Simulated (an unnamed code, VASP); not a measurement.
**Na in VASP and in the unnamed code**

Contents of INCAR:

```
PREC = Accurate ; ENCUT = 520
EDIFF = 1E-6 ; ISMEAR = -1
SIGMA = 0.1 ; LREAL = False
LASPH = True ; NELM = 60
ALGO = Normal ; ISIF = 2
LWAVE = False ; LCHARG = False
NBANDS = 10
```

The input KPOINTS:

```
regular mesh
0
Gamma
  11 11 11
```

POSCAR

```
Na
1.0
    3.3852361773      0.0000000000      0.0000000000
    0.0000000000      3.3852361773      0.0000000000
    0.0000000000      0.0000000000      3.3852361773
Na
1
Direct
    0.0000000000      0.0000000000      0.0000000000
```

Input for the unnamed code:

```yaml
crystal:
  lattice:
    - [3.3852361773, 0.0, 0.0]
    - [0.0, 3.3852361773, 0.0]
    - [0.0, 0.0, 3.3852361773]
  atoms:
    - { symbol: Na, position: [0.0, 0.0, 0.0] }
hamiltonian:
  xc: lda
  pseudopotentials:
    kind: paw
    paw:
      Na: "pseudopotentials/Na.paw"
basis:
  ecutwfc: 420
  fft_grid_basis: typed
kpoints:
  mp_grid: { grid: [11, 11, 11], shift: [0, 0, 0] }
magnetization:
  spin_polarized: false
scf:
  occupations: { method: fermi_dirac, width: 0.1 }
  lower_state_search: "off"
output:
  stress: true
```

Alike in both runs: task single point; functional LDA; k mesh 11 × 11 × 11; occupations fermi-dirac, width 0.1 eV; no spin polarisation.

|  | VASP | unnamed code |
| --- | --- | --- |
| version | VASP 6.6.1 | unnamed code |
| potentials or method | VASP PAW LDA potentials, release 64 (Na_pv), cutoff 520 eV | plane waves (420 eV) with PAW, scalar-relativistic |
| valence electrons in the cell | 7 | 9 |

|  | VASP | unnamed code | unnamed code less VASP |
| --- | --- | --- | --- |
| pressure (GPa) | -0.5 | -0.5 | +0.03 |

LDA's correlation is that of Perdew and Zunger in VASP and of Perdew and Wang (1992) in the unnamed code. VASP's potentials hold 7 valence electrons a cell and the unnamed code's 9, so a difference there can come from the potentials and not from the codes.

Time and hardware:

- unnamed code: 0.67 s of wall time on 2 threads of an Intel Xeon Platinum 8259CL (Skylake/Cascade Lake), started by `dft run input.yaml --threads 2 --pin off --max-ram 5120MiB --backend cpu --events-out ev --progress --plain --runs-dir out`.

Each time is that of a single run on a host shared with other jobs, which can slow it. A run may also have computed things that aren't shown. The unnamed code was a development build. These times show the scale of the cost.
